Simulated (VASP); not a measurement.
Set up this calculation in VASP 6.6.1, as the native input.

```
Task                   : single point
Functional             : PBE
Potentials or basis    : VASP PAW PBE potentials, release 64 (Ta_pv, Nb_sv, O)
Cutoff                 : 600 eV
k mesh                 : 5 × 5 × 2
Occupations            : gaussian, width 0.2 eV
Spin                   : no spin polarisation
Dipole correction      : no
Further INCAR settings : ALGO = Normal; EDIFF = 1e-06; NBANDS = 38
```

The structure of Ta2NbO4 lies in POSCAR:

```
Ta2NbO4
1.0
    4.4095128077     -0.0000000035      0.0000000000
   -2.2047564008      3.8187501115      0.0000000000
    0.0000000000      0.0000000000      6.1907792916
Ta Nb O
2 1 4
Direct
    0.3333333333      0.6666666667      0.0000000000
    0.6666666667      0.3333333333      0.0000000000
    0.0000000000      0.0000000000      0.5000000000
    0.3333333333      0.6666666667      0.6908416154
    0.6666666667      0.3333333333      0.6908416154
    0.6666666667      0.3333333333      0.3091583846
    0.3333333333      0.6666666667      0.3091583846
```

The cell was generated, and may not be a known phase.

These files were run (other wordings do the same):

INCAR

```
ALGO     = Normal         # electronic algorithm
EDIFF    = 1E-6           # SCF threshold, eV
ENCUT    = 600            # plane-wave cutoff, eV
GGA      = PE             # functional
GGA_COMPAT= F            
ISIF     = 2              # what is computed and relaxed
ISMEAR   = 0              # smearing method
LASPH    = T              # aspherical terms in the spheres
LCHARG   = T              # write CHGCAR
LELF     = T              # ELF
LREAL    = F              # projectors in reciprocal space
LVHAR    = T            
LWAVE    = F              # write WAVECAR
NBANDS   = 38             # bands
NELM     = 120            # most SCF steps
PREC     = Accurate       # precision mode
SIGMA    = 0.2            # smearing width, eV
```

KPOINTS

```
k-points
0
Gamma
  5 5 2
```

Potentials or basis: VASP PAW PBE potentials, release 64 (Ta_pv, Nb_sv, O).

The run is started by

```console
$ cat potpaw_PBE.64/Ta_pv/POTCAR potpaw_PBE.64/Nb_sv/POTCAR potpaw_PBE.64/O/POTCAR > POTCAR
$ mpirun -np 1 vasp_std > vasp.out
```

Results of the run:

| Item | Value |
| --- | --- |
| Pressure | 0.5 GPa |
| Largest force | 0.124 eV/Å |
| Band gap on the k mesh | zero (an odd number of electrons rules out a gap without spin polarisation) |

Caveat: the k points lie up to 0.51 Å⁻¹ apart, too coarse for converged energies and pressures of a metal; spin-orbit coupling is left out, which moves the levels of the heavy elements; an odd number of electrons without spin polarisation forces a metal; a magnetic or distorted state may lie lower.

It took 94 s on 1 thread of Intel Xeon 8481C, on a shared host, peak memory 0.26 GiB.
